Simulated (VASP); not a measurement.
# RaGe (Pm-3m) in VASP: further runs

The runs below take RaGe through single point, with PBEsol.

Program: VASP 6.6.1. These are calculated values, not measurements. Logs are shortened: lines on timing, memory, paths and dates and some standing lists are left out, and cuts for length are marked.

## 1. The cell of the first run

The structure is cubic, space group Pm-3m (No. 221). The conventional cell has a = 4.080 Å, b = 4.080 Å, c = 4.080 Å, α = 90.00°, β = 90.00°, γ = 90.00°. Ra (site symmetry m-3m) has 8 Ge at 3.53 Å and 6 Ra at 4.08 Å within 4.6 Å. Within 4.6 Å of Ge (site symmetry m-3m) lie 8 Ra at 3.53 Å and 6 Ge at 4.08 Å.

## 2. Single point, PBEsol (33.97 Å³/atom)

Contents of INCAR:

```
SYSTEM = RaGe
PREC = Accurate
ENCUT = 500
EDIFF = 1E-6
ISMEAR = 0
SIGMA = 0.05
LREAL = .False.
LASPH = .True.
NELM = 120
ALGO = Normal
ISIF = 2
LWAVE = .False.
LCHARG = .False.
GGA = PS
NBANDS = 19
GGA_COMPAT = .False.
```

Contents of KPOINTS:

```
Automatic mesh
0
Gamma
  4 4 4
  0 0 0
```

Contents of POSCAR:

```
RaGe
1.0
    4.0804042800      0.0000000000      0.0000000000
    0.0000000000      4.0804042800      0.0000000000
    0.0000000000      0.0000000000      4.0804042800
Ra Ge
1 1
Direct
    0.0000000000      0.0000000000      0.0000000000
    0.5000000000      0.5000000000      0.5000000000
```

Potentials or basis: VASP PAW PBE potentials, release 64 (Ra_sv, Ge_d).

Command:

```bash
$ cat potpaw_PBE.64/Ra_sv/POTCAR potpaw_PBE.64/Ge_d/POTCAR > POTCAR
$ mpirun -np 1 vasp_std > vasp.out
```

OUTCAR:

```text
SYSTEM = RaGe
   PREC = Accurate
   ENCUT = 500
   EDIFF = 1E-6
   ISMEAR = 0
   LREAL = .False.
   LASPH = .True.
   NELM = 120
   ISIF = 2
   GGA = PS

 ion  position               nearest neighbor table
   1  0.000  0.000  0.000-
   2  0.500  0.500  0.500-

  LATTYP: Found a simple cubic cell.
 ALAT       =     4.0804042800

  Lattice vectors:

 A1 = (   4.0804042800,   0.0000000000,   0.0000000000)
 A2 = (   0.0000000000,   4.0804042800,   0.0000000000)
 A3 = (   0.0000000000,   0.0000000000,   4.0804042800)

Analysis of symmetry for initial positions (statically):
=====================================================================
 Subroutine PRICEL returns:
 Original cell was already a primitive cell.

 Routine SETGRP: Setting up the symmetry group for a
 simple cubic supercell.

 Subroutine GETGRP returns: Found 48 space group operations
 (whereof 48 operations were pure point group operations)
 out of a pool of 48 trial point group operations.

The static configuration has the point symmetry O_h .

Analysis of symmetry for dynamics (positions and initial velocities):
=====================================================================
 Subroutine PRICEL returns:
 Original cell was already a primitive cell.

 Routine SETGRP: Setting up the symmetry group for a
 simple cubic supercell.

 Subroutine GETGRP returns: Found 48 space group operations
 (whereof 48 operations were pure point group operations)
 out of a pool of 48 trial point group operations.

The dynamic configuration has the point symmetry O_h .

 Subroutine INISYM returns: Found 48 space group operations
 (whereof 48 operations are pure point group operations),
 and found     1 'primitive' translations

----------------------------------------------------------------------------------------

                                     Primitive cell

  volume of cell :      67.9375

  direct lattice vectors                    reciprocal lattice vectors
     4.080404280  0.000000000  0.000000000     0.245073755  0.000000000  0.000000000
     0.000000000  4.080404280  0.000000000     0.000000000  0.245073755  0.000000000
     0.000000000  0.000000000  4.080404280     0.000000000  0.000000000  0.245073755

  length of vectors
     4.080404280  4.080404280  4.080404280     0.245073755  0.245073755  0.245073755

  position of ions in fractional coordinates (direct lattice)
     0.000000000  0.000000000  0.000000000
     0.500000000  0.500000000  0.500000000

  ion indices of the primitive-cell ions
   primitive index   ion index
                 1           1
                 2           2

----------------------------------------------------------------------------------------

 KPOINTS: Automatic mesh

Automatic generation of k-mesh.
 Grid dimensions read from file:
 generate k-points for:    4    4    4

 Generating k-lattice:

  Cartesian coordinates                     Fractional coordinates (reciprocal lattice)
     0.061268439  0.000000000  0.000000000     0.250000000  0.000000000  0.000000000
     0.000000000  0.061268439  0.000000000     0.000000000  0.250000000  0.000000000
     0.000000000  0.000000000  0.061268439     0.000000000  0.000000000  0.250000000

  Length of vectors
     0.061268439  0.061268439  0.061268439

  Shift w.r.t. Gamma in fractional coordinates (k-lattice)
     0.000000000  0.000000000  0.000000000

 Subroutine IBZKPT returns following result:
 ===========================================

 Found     10 irreducible k-points:

 Following reciprocal coordinates:
            Coordinates               Weight
  0.000000  0.000000  0.000000      1.000000
  0.250000  0.000000  0.000000      6.000000
  0.500000  0.000000  0.000000      3.000000
  0.250000  0.250000  0.000000     12.000000
  0.500000  0.250000  0.000000     12.000000
  0.500000  0.500000  0.000000      3.000000
  0.250000  0.250000  0.250000      8.000000
  0.500000  0.250000  0.250000     12.000000
  0.500000  0.500000  0.250000      6.000000
  0.500000  0.500000  0.500000      1.000000
[... 48 lines left out ...]
      2     -19.6890      2.00000
      3     -19.6890      2.00000
      4     -19.6874      2.00000
      5     -19.6818      2.00000
      6     -19.6778      2.00000
[... 11 lines left out ...]
     18      11.2110      0.00000
     19      11.2122      0.00000

 k-point     4 :       0.2500    0.2500    0.0000
  band No.  band energies     occupation
      1     -25.3524      2.00000
      2     -19.6885      2.00000
      3     -19.6882      2.00000
      4     -19.6880      2.00000
      5     -19.6808      2.00000
      6     -19.6788      2.00000
[... 11 lines left out ...]
     18      11.1569      0.00000
     19      11.3090      0.00000

 k-point     5 :       0.5000    0.2500    0.0000
  band No.  band energies     occupation
      1     -25.3305      2.00000
      2     -19.6888      2.00000
      3     -19.6888      2.00000
      4     -19.6880      2.00000
      5     -19.6805      2.00000
      6     -19.6769      2.00000
[... 11 lines left out ...]
     18       9.5921      0.00000
     19      10.6788      0.00000

 k-point     6 :       0.5000    0.5000    0.0000
  band No.  band energies     occupation
      1     -25.3093      2.00000
      2     -19.6887      2.00000
      3     -19.6886      2.00000
      4     -19.6886      2.00000
      5     -19.6797      2.00000
      6     -19.6755      2.00000
[... 11 lines left out ...]
     18      11.3121      0.00000
     19      11.3121      0.00000

 k-point     7 :       0.2500    0.2500    0.2500
  band No.  band energies     occupation
      1     -25.3311      2.00000
      2     -19.6889      2.00000
      3     -19.6889      2.00000
      4     -19.6882      2.00000
      5     -19.6787      2.00000
      6     -19.6787      2.00000
[... 11 lines left out ...]
     18      10.4016      0.00000
     19      10.4016      0.00000

 k-point     8 :       0.5000    0.2500    0.2500
  band No.  band energies     occupation
      1     -25.3096      2.00000
      2     -19.6897      2.00000
      3     -19.6887      2.00000
      4     -19.6886      2.00000
      5     -19.6786      2.00000
      6     -19.6766      2.00000
[... 11 lines left out ...]
     18      11.7344      0.00000
     19      11.7589      0.00000

 k-point     9 :       0.5000    0.5000    0.2500
  band No.  band energies     occupation
      1     -25.2886      2.00000
      2     -19.6896      2.00000
      3     -19.6896      2.00000
      4     -19.6896      2.00000
      5     -19.6776      2.00000
      6     -19.6755      2.00000
[... 11 lines left out ...]
     18      12.0011      0.00000
     19      12.0011      0.00000

 k-point    10 :       0.5000    0.5000    0.5000
  band No.  band energies     occupation
      1     -25.2676      2.00000
      2     -19.6905      2.00000
      3     -19.6905      2.00000
      4     -19.6905      2.00000
      5     -19.6755      2.00000
      6     -19.6755      2.00000
[... 11 lines left out ...]
     18      13.3125      0.00000
     19      13.3179      0.00000

------------------------ aborting loop because EDIFF is reached ----------------------------------------

  FORCE on cell =-STRESS in cart. coord.  units (eV):
  Direction    XX          YY          ZZ          XY          YZ          ZX
  --------------------------------------------------------------------------------------
  -------------------------------------------------------------------------------------
  Total       -0.0013748     -0.0013748     -0.0013748      0.0000000      0.0000000      0.0000000
  in kB       -0.0324209     -0.0324209     -0.0324209      0.0000000      0.0000000      0.0000000
  external PRESSURE =      -0.0324209 kB  Pullay stress =       0.0000000 kB

 VOLUME and BASIS-vectors are now :
 -----------------------------------------------------------------------------
  energy-cutoff  :      500.00
  volume of cell :       67.94
      direct lattice vectors                 reciprocal lattice vectors
     4.080404280  0.000000000  0.000000000     0.245073755  0.000000000  0.000000000
     0.000000000  4.080404280  0.000000000     0.000000000  0.245073755  0.000000000
     0.000000000  0.000000000  4.080404280     0.000000000  0.000000000  0.245073755

 POSITION                                       TOTAL-FORCE (eV/Angst)
 -----------------------------------------------------------------------------------
      0.00000      0.00000      0.00000         0.000000      0.000000      0.000000
      2.04020      2.04020      2.04020         0.000000      0.000000      0.000000
 -----------------------------------------------------------------------------------
    total drift:                                0.000000      0.000000      0.000000

  FREE ENERGIE OF THE ION-ELECTRON SYSTEM (eV)
  ---------------------------------------------------
  free  energy   TOTEN  =        -7.0015532991 eV

  energy  without entropy=       -6.9967325272  energy(sigma->0) =       -6.99914291
```

Wall time 9.2 s (1 thread of AMD EPYC 9R45 (Zen 5), shared host); peak memory 0.15 GiB.

Results:

- Free energy: -7.0016 eV
- Pressure: 0.0 GPa
- Band gap on the k mesh: zero (bands 12 and 13 overlap by 3.17 eV)

Levels at points of the mesh, in eV from the Fermi level:
```tsv
k point	band 8	band 9	band 10	band 11	band 12	band 13	band 14	band 15	band 16	band 17
(0.00, 0.00, 0.00)	-11.10	-11.10	-8.34	0.79	0.79	1.46	1.46	1.46	3.31	6.26
(0.50, 0.00, 0.00)	-10.97	-10.97	-6.69	-2.89	0.48	0.48	1.80	4.23	6.29	6.86
(0.50, 0.50, 0.00)	-11.94	-10.87	-7.41	-0.39	-0.39	1.02	1.65	3.54	3.79	3.79
(0.50, 0.50, 0.50)	-11.73	-11.73	-6.68	-2.22	-2.22	-2.22	6.27	6.27	6.27	9.09
```

Caveat: the k points lie up to 0.38 Å⁻¹ apart, too coarse for converged energies and pressures of a metal; the PAW data sets were made with another functional, which shifts forces and pressure a little; spin-orbit coupling is left out, which moves the levels of the heavy elements.

## 3. Single point, PBEsol (35.54 Å³/atom)

This run uses another cell than the first one, of 35.54 Å³/atom.

Contents of INCAR:

```
SYSTEM = RaGe
PREC = Accurate ; ENCUT = 500
EDIFF = 1E-6 ; ISMEAR = 0
SIGMA = 0.05 ; LREAL = .False.
LASPH = .True. ; NELM = 120
ALGO = Normal ; ISIF = 2
LWAVE = .False. ; LCHARG = .False.
GGA = PS ; NBANDS = 19
GGA_COMPAT = .False.
```

KPOINTS is that of step 2.

Contents of POSCAR:

```
RaGe
1.0
    4.1422838911      0.0000000000      0.0000000000
    0.0000000000      4.1422838911      0.0000000000
    0.0000000000      0.0000000000      4.1422838911
Ra Ge
1 1
Direct
    0.0000000000      0.0000000000      0.0000000000
    0.5000000000      0.5000000000      0.5000000000
```

Potentials or basis: VASP PAW PBE potentials, release 64 (Ra_sv, Ge_d).

Command:

```bash
$ cat potpaw_PBE.64/Ra_sv/POTCAR potpaw_PBE.64/Ge_d/POTCAR > POTCAR
$ mpirun -np 1 vasp_std > vasp.out
```

Run time: 8 s. Hardware: 1 thread of AMD EPYC 9R45 (Zen 5), shared host; peak memory 0.15 GiB.

Results (log left out):

| Item | Value |
| --- | --- |
| Free energy | -6.9882 eV |
| Pressure | -1.4 GPa |
| Band gap on the k mesh | zero (bands 12 and 13 overlap by 3.00 eV) |

Levels at points of the mesh, in eV from the Fermi level:
```
           k point  band 9  band 10  band 11  band 12  band 13  band 14  band 15  band 16
(0.00, 0.00, 0.00)  -11.15    -8.19     0.89     0.89     1.42     1.42     1.42     3.00
(0.50, 0.00, 0.00)  -11.03    -6.73    -2.75     0.53     0.53     1.86     4.30     6.09
(0.50, 0.50, 0.00)  -10.95    -7.30    -0.39    -0.39     1.04     1.65     3.43     3.77
(0.50, 0.50, 0.50)  -11.71    -6.65    -2.05    -2.05    -2.05     6.04     6.04     6.04
```

Caveat: the k points lie up to 0.38 Å⁻¹ apart, too coarse for converged energies and pressures of a metal; the PAW data sets were made with another functional, which shifts forces and pressure a little; spin-orbit coupling is left out, which moves the levels of the heavy elements.

## 4. Single point, PBEsol (37.41 Å³/atom)

This run uses another cell than the first one, of 37.41 Å³/atom.

Contents of INCAR:

```
PREC = Accurate
ENCUT = 500
EDIFF = 1E-6
ISMEAR = 0
SIGMA = 0.05
LREAL = F
LASPH = T
NELM = 120
ALGO = Normal
ISIF = 2
LWAVE = F
LCHARG = F
GGA = PS
NBANDS = 19
GGA_COMPAT = F
```

Contents of KPOINTS:

```
regular mesh
0
Gamma
  4 4 4
```

Contents of POSCAR:

```
RaGe
1.0
    4.2137166166      0.0000000000      0.0000000000
    0.0000000000      4.2137166166      0.0000000000
    0.0000000000      0.0000000000      4.2137166166
Ra Ge
1 1
Direct
    0.0000000000      0.0000000000      0.0000000000
    0.5000000000      0.5000000000      0.5000000000
```

Command:

```bash
$ cat potpaw_PBE.64/Ra_sv/POTCAR potpaw_PBE.64/Ge_d/POTCAR > POTCAR
$ mpirun -np 1 vasp_std > vasp.out
```

It took 8.4 s on 1 thread of AMD EPYC 9R45 (Zen 5), shared host; peak memory 0.15 GiB.

Results (log left out):

```yaml
Free_energy: -6.9415 eV
Pressure: -2.6 GPa
Band_gap_on_the_k_mesh: zero (bands 12 and 13 overlap by 2.86 eV)
```

Levels at points of the mesh, in eV from the Fermi level:
| k point | band 9 | band 10 | band 11 | band 12 | band 13 | band 14 | band 15 | band 16 |
| --- | --- | --- | --- | --- | --- | --- | --- | --- |
| (0.00, 0.00, 0.00) | -11.21 | -8.03 | 1.00 | 1.00 | 1.37 | 1.37 | 1.37 | 2.65 |
| (0.50, 0.00, 0.00) | -11.12 | -6.76 | -2.61 | 0.57 | 0.57 | 1.92 | 4.36 | 5.83 |
| (0.50, 0.50, 0.00) | -11.05 | -7.20 | -0.39 | -0.39 | 1.05 | 1.63 | 3.31 | 3.74 |
| (0.50, 0.50, 0.50) | -11.70 | -6.62 | -1.87 | -1.87 | -1.87 | 5.77 | 5.77 | 5.77 |

Caveat: the k points lie up to 0.37 Å⁻¹ apart, too coarse for converged energies and pressures of a metal; the PAW data sets were made with another functional, which shifts forces and pressure a little; spin-orbit coupling is left out, which moves the levels of the heavy elements.

## 5. Single point, PBEsol (39.38 Å³/atom)

This run uses another cell than the first one, of 39.38 Å³/atom.

Contents of INCAR:

```
PREC     = Accurate       # precision mode
ENCUT    = 500            # plane-wave cutoff, eV
EDIFF    = 1E-6           # SCF threshold, eV
ISMEAR   = 0              # smearing method
SIGMA    = 0.05           # smearing width, eV
LREAL    = False          # projectors in reciprocal space
LASPH    = True           # aspherical terms in the spheres
NELM     = 120            # most SCF steps
ALGO     = Normal         # electronic algorithm
ISIF     = 2              # what is computed and relaxed
LWAVE    = False          # write WAVECAR
LCHARG   = False          # write CHGCAR
GGA      = PS             # functional
NBANDS   = 19             # bands
GGA_COMPAT= False
```

Contents of KPOINTS:

```
Automatic mesh
0
Gamma
  4 4 4
```

Contents of POSCAR:

```
RaGe
1.0
    4.2863811829      0.0000000000      0.0000000000
    0.0000000000      4.2863811829      0.0000000000
    0.0000000000      0.0000000000      4.2863811829
Ra Ge
1 1
Direct
    0.0000000000      0.0000000000      0.0000000000
    0.5000000000      0.5000000000      0.5000000000
```

Command:

```bash
$ cat potpaw_PBE.64/Ra_sv/POTCAR potpaw_PBE.64/Ge_d/POTCAR > POTCAR
$ mpirun -np 1 vasp_std > vasp.out
```

Run time: 8.2 s. Hardware: 1 thread of AMD EPYC 9R45 (Zen 5), shared host; peak memory 0.16 GiB.

Results (log left out):

| Item | Value |
| --- | --- |
| Free energy | -6.8652 eV |
| Pressure | -3.6 GPa |
| Band gap on the k mesh | zero (bands 12 and 13 overlap by 2.78 eV) |

Levels at points of the mesh, in eV from the Fermi level:
| k point | band 9 | band 10 | band 11 | band 12 | band 13 | band 14 | band 15 | band 16 |
| --- | --- | --- | --- | --- | --- | --- | --- | --- |
| (0.00, 0.00, 0.00) | -11.29 | -7.89 | 1.08 | 1.08 | 1.31 | 1.31 | 1.31 | 2.33 |
| (0.50, 0.00, 0.00) | -11.21 | -6.79 | -2.49 | 0.60 | 0.60 | 1.95 | 4.41 | 5.56 |
| (0.50, 0.50, 0.00) | -11.15 | -7.12 | -0.40 | -0.40 | 1.05 | 1.60 | 3.19 | 3.69 |
| (0.50, 0.50, 0.50) | -11.72 | -6.61 | -1.70 | -1.70 | -1.70 | 5.51 | 5.51 | 5.51 |

Caveat: the k points lie up to 0.37 Å⁻¹ apart, too coarse for converged energies and pressures of a metal; the PAW data sets were made with another functional, which shifts forces and pressure a little; spin-orbit coupling is left out, which moves the levels of the heavy elements.

## 6. Single point, PBEsol (41.45 Å³/atom)

This run uses another cell than the first one, of 41.45 Å³/atom.

Contents of INCAR:

```
PREC = Accurate
ENCUT = 500
EDIFF = 1E-6
ISMEAR = 0
SIGMA = 0.05
LREAL = False
LASPH = True
NELM = 120
ALGO = Normal
ISIF = 2
LWAVE = False
LCHARG = False
GGA = PS
NBANDS = 19
GGA_COMPAT = False
```

KPOINTS is that of step 5.

Contents of POSCAR:

```
RaGe
1.0
    4.3602988328      0.0000000000      0.0000000000
    0.0000000000      4.3602988328      0.0000000000
    0.0000000000      0.0000000000      4.3602988328
Ra Ge
1 1
Direct
    0.0000000000      0.0000000000      0.0000000000
    0.5000000000      0.5000000000      0.5000000000
```

Potentials or basis: VASP PAW PBE potentials, release 64 (Ra_sv, Ge_d).

Command:

```bash
$ cat potpaw_PBE.64/Ra_sv/POTCAR potpaw_PBE.64/Ge_d/POTCAR > POTCAR
$ mpirun -np 1 vasp_std > vasp.out
```

Run time: 8.5 s. Hardware: 1 thread of AMD EPYC 9R45 (Zen 5), shared host; peak memory 0.16 GiB.

The run converged. Its results:

| Item | Value |
| --- | --- |
| Free energy | -6.7636 eV |
| Pressure | -4.2 GPa |
| Band gap on the k mesh | zero (bands 12 and 13 overlap by 2.71 eV) |

Levels at points of the mesh, in eV from the Fermi level:
```tsv
k point	band 10	band 11	band 12	band 13	band 14	band 15
(0.00, 0.00, 0.00)	-7.78	1.15	1.15	1.25	1.25	1.25
(0.50, 0.00, 0.00)	-6.82	-2.37	0.62	0.62	1.97	4.44
(0.50, 0.50, 0.00)	-7.06	-0.41	-0.41	1.04	1.56	3.06
(0.50, 0.50, 0.50)	-6.61	-1.56	-1.56	-1.56	5.26	5.26
```

Caveat: the k points lie up to 0.36 Å⁻¹ apart, too coarse for converged energies and pressures of a metal; the PAW data sets were made with another functional, which shifts forces and pressure a little; spin-orbit coupling is left out, which moves the levels of the heavy elements.

## 7. Summary

| cell | gap on the mesh (eV) | pressure (GPa) |
| --- | --- | --- |
| a = 4.080 Å, 2 atoms | none | 0.0 |
| a = 4.142 Å, 2 atoms | none | -1.4 |
| a = 4.214 Å, 2 atoms | none | -2.6 |
| a = 4.286 Å, 2 atoms | none | -3.6 |
| a = 4.360 Å, 2 atoms | none | -4.2 |

Alike in all rows: task single point; level PBEsol; potentials or basis VASP PAW PBE potentials, release 64 (Ra_sv, Ge_d); no spin polarisation; k mesh 4 × 4 × 4; cutoff (eV) 500; smearing gaussian 0.05 eV.

Caveats: all runs use coarse meshes; the PAW data sets were made with another functional, which shifts forces and pressure a little; spin-orbit coupling is left out, which moves the levels of the heavy elements.

Total energies depend on the potentials used, so only differences within one code and one set of settings carry meaning.
